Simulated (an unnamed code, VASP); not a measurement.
# TaSb: VASP beside the unnamed code

```
CELL_PARAMETERS angstrom
0.00000 2.57214 2.57214
2.57214 0.00000 2.57214
2.57214 2.57214 0.00000
ATOMIC_POSITIONS crystal
Ta 0.00000 0.00000 0.00000
Sb 0.50000 0.50000 0.50000
```

Alike in both runs: task single point; functional revPBE; k mesh 13 × 13 × 13; occupations fermi-dirac, width 0.05 eV; no spin polarisation.

```csv
,VASP,unnamed code
version,VASP 6.6.1,unnamed code
potentials or method,"VASP PAW PBE potentials, release 64 (Ta_pv, Sb), cutoff 500 eV","all-electron LAPW, scalar-relativistic"
```

VASP gave:

* gap on the k mesh at the Fermi level (eV): none
* pressure (GPa): 64.6

What did the unnamed code give for the same quantities?

gap on the k mesh at the Fermi level (eV): none; pressure (GPa): 64.4.

VASP's potentials were made for PBE, not for revPBE. A gap of «none» marks a metal or a gap that the smearing closes. Both programs put the cell under a high pressure, so it lies far from rest at this level. The unnamed code ran all-electron here, and VASP with PAW potentials.

Neither program's run includes spin-orbit coupling.

Time and hardware:

|  | VASP | unnamed code |
| --- | --- | --- |
| wall time | not given | 43 s |
| run on | 1 core | 1 thread |
| processor | Intel Xeon 8481C | Arm Neoverse V1 |
| launch command | `mpirun -np 1 vasp_std > vasp.out` | `dft run input.yaml --threads 1 --pin off --max-ram 2048MiB --backend cpu --events-out ev --progress --plain --runs-dir out` |

Each run was timed once on a shared host, so it is rough. A time includes anything else that the run computed. The unnamed code was a development build.
